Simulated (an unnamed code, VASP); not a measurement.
## Two plane-wave programs on Nb2Br

```
Nb Br
1.0
     1.66728    0.96260    6.31143
    -1.66728    0.96260    6.31143
     0.00000   -1.92520    6.31143
Nb Br
2 1
Direct
  0.21580 0.21580 0.21580
  0.45027 0.45027 0.45027
  0.00062 0.00062 0.00062
```

Alike in both runs: functional PBE; k mesh 18 × 18 × 18; occupations gaussian, width 0.1 eV; no spin polarisation.

The unnamed code relaxed the structure, and its values are those at the end. VASP's run is a single point on that final structure, the one shown.

|  | VASP | unnamed code |
| --- | --- | --- |
| version | VASP 6.6.1 | unnamed code |
| potentials or method | VASP PAW PBE potentials, release 64 (Nb_sv, Br) | scalar-relativistic, plane waves, PAW |
| plane-wave cutoff (eV) | 520 | 420 |
| valence electrons in the cell | 33 | 33 |

```csv
,VASP,unnamed code,unnamed code less VASP
gap on the k mesh at the Fermi level (eV),none,none,-
pressure (GPa),-0.2,0.0,+0.20
rms of the force components (eV/Å),0.007,0.004,-0.0034
```

A gap of «none» marks a metal or a gap that the smearing closes.

Run times:

|  | unnamed code | VASP |
| --- | --- | --- |
| wall time | 251 s | not given |
| run on | 1 thread | 1 core |
| processor | Intel Xeon Platinum 8488C (Sapphire Rapids) | Intel Xeon Platinum 8259CL (Skylake/Cascade Lake) |
| launch command | `dft run input.yaml --threads 1 --pin off --max-ram 2560MiB --backend cpu --events-out ev --progress --plain --runs-dir out` | `mpirun -np 1 vasp_std > vasp.out` |

Each run was timed once on a host shared with other jobs, which can slow it. The unnamed code's time covers its whole relaxation, of 4 steps. The unnamed code was a development build.
